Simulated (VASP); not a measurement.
Crystal: VN.

```xyz
2
Lattice="0.0000 2.0600 2.0600 2.0600 0.0000 2.0600 2.0600 2.0600 0.0000" Properties=species:S:1:pos:R:3 pbc="T T T"
V     2.0600    2.0600    2.0600
N     0.0000    0.0000    0.0000
```

* Program: VASP 6.6.1
* Task: relaxation of cell and atoms
* Functional: PBEsol
* Potentials or basis: VASP PAW PBE potentials, release 64 (V_sv, N)
* Cutoff: 600 eV
* k mesh: 8 × 8 × 8
* Occupations: gaussian, width 0.1 eV
* Spin: no spin polarisation

At the start: pressure -10.5 GPa; volume 8.74 Å³/atom.

Question: Where does the relaxation end?

Answer: Over 3 steps the energy falls by 9.5 meV/atom and the volume is 8.46 Å³/atom (-3.2 %); space group Fm-3m (No. 225, to 0.05 Å).

Step by step:
| step | energy change (eV) | largest force (eV/Å) | pressure (GPa) | volume (Å³) |
| --- | --- | --- | --- | --- |
| 1 | 0.0000 | 0.0000 | -10.47 | 17.48 |
| 2 | 0.0302 | 0.0000 | 19.58 | 16.08 |
| 3 | -0.0190 | 0.0000 | -0.19 | 16.93 |

Final structure:
```xyz
2
Lattice="0.0000 2.0379 2.0379 2.0379 0.0000 2.0379 2.0379 2.0379 0.0000" Properties=species:S:1:pos:R:3 pbc="T T T"
V     2.0379    2.0379    2.0379
N     0.0000    0.0000    0.0000
```

Caveat: the PAW data sets were made with another functional, which shifts forces and pressure a little; the run has no spin polarisation.

Run time: the PBEsol cell relaxation behind this (2 atoms in its input) took 9.3 s of wall time on one MPI rank of Intel Xeon 6975P-C (Granite Rapids). Command: `mpirun -np 1 vasp_std > vasp.out`. The host was shared with other jobs, which can slow a run.
